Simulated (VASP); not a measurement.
Set up this calculation in VASP 6.6.1, as the native input.

| Item | Value |
| --- | --- |
| Task | single point |
| Functional | PBEsol |
| Potentials or basis | VASP PAW PBE potentials, release 64 (Mg, Se) |
| Cutoff | 600 eV |
| k mesh | 6 × 6 × 6 |
| Occupations | gaussian, width 0.01 eV |
| Spin | no spin polarisation |
| Dipole correction | no |
| Further INCAR settings | ALGO = Normal; EDIFF = 1e-06; NBANDS = 11 |

The structure of MgSe (gw) lies in POSCAR:

```
MgSe
1.0
   -0.0360022542      2.9622143623      2.9622143623
    2.9622143623     -0.0360022542      2.9622143623
    2.9622143623      2.9622143623     -0.0360022542
Mg Se
1 1
Direct
   -0.0011566594     -0.0011566594     -0.0011566594
    0.2511566594      0.2511566594      0.2511566594
```

These files were run (other wordings do the same):

INCAR

```
PREC = Accurate ; ENCUT = 600
EDIFF = 1E-6 ; ISMEAR = 0
SIGMA = 0.01 ; LREAL = F
LASPH = T ; NELM = 120
ALGO = Normal ; ISIF = 2
LWAVE = F ; LCHARG = F
GGA = PS ; NBANDS = 11
GGA_COMPAT = F
```

KPOINTS

```
Automatic mesh
0
Gamma
  6 6 6
```

Potentials or basis: VASP PAW PBE potentials, release 64 (Mg, Se).

Launch:

```bash
$ cat potpaw_PBE.64/Mg/POTCAR potpaw_PBE.64/Se/POTCAR > POTCAR
$ mpirun -np 1 vasp_std > vasp.out
```

It gave:

- Pressure: -0.6 GPa
- Band gap on the k mesh: 2.40 eV, direct

Caveat: the PAW data sets were made with another functional, which shifts forces and pressure a little.

It took 20 s on 1 thread of Intel(R) Xeon(R) Platinum 8488C (Sapphire Rapids), with other jobs on the host, peak memory 0.2 GiB.
